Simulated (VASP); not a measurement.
# S: single point with PBEsol

S:

```
S
1.0
     0.00000    1.49778    1.49778
     1.49778    0.00000    1.49778
     1.49778    1.49778    0.00000
S
1
Direct
  0.00000 0.00000 0.00000
```

This isn't the form of S at room conditions, which is orthorhombic, of S8 rings.

```json
{"Program": "VASP 6.6.1", "Task": "single point", "Functional": "PBEsol", "Potentials or basis": "VASP PAW PBE potentials, release 64 (S)", "Cutoff": "500 eV", "k mesh": "18 × 18 × 18", "Occupations": "fermi-dirac, width 0.08 eV", "Spin": "no spin polarisation", "Dipole correction": "no", "Further INCAR settings": "ALGO = Normal; EDIFF = 1e-06; NBANDS = 9"}
```

The pressure is 357.8 GPa and the band gap on the k mesh is zero (bands 3 and 4 overlap by 20.05 eV).

Levels at points of the mesh, in eV from the Fermi level:
```tsv
k point	band 1	band 2	band 3	band 4	band 5	band 6	band 7
(0.00, 0.00, 0.00)	-29.79	11.43	11.43	11.43	12.31	12.31	12.31
(0.50, 0.00, 0.00)	-18.32	-18.20	7.15	7.15	10.64	10.64	16.13
(0.50, 0.50, 0.00)	-15.62	-13.15	-1.60	-1.60	0.01	5.54	33.91
```

Run time: 5.6 s on 1 thread of Intel Xeon 8481C, on a shared host, peak memory 0.12 GiB.

Caveat: the cell stands under pressure; the PAW data sets were made with another functional, which shifts forces and pressure a little.
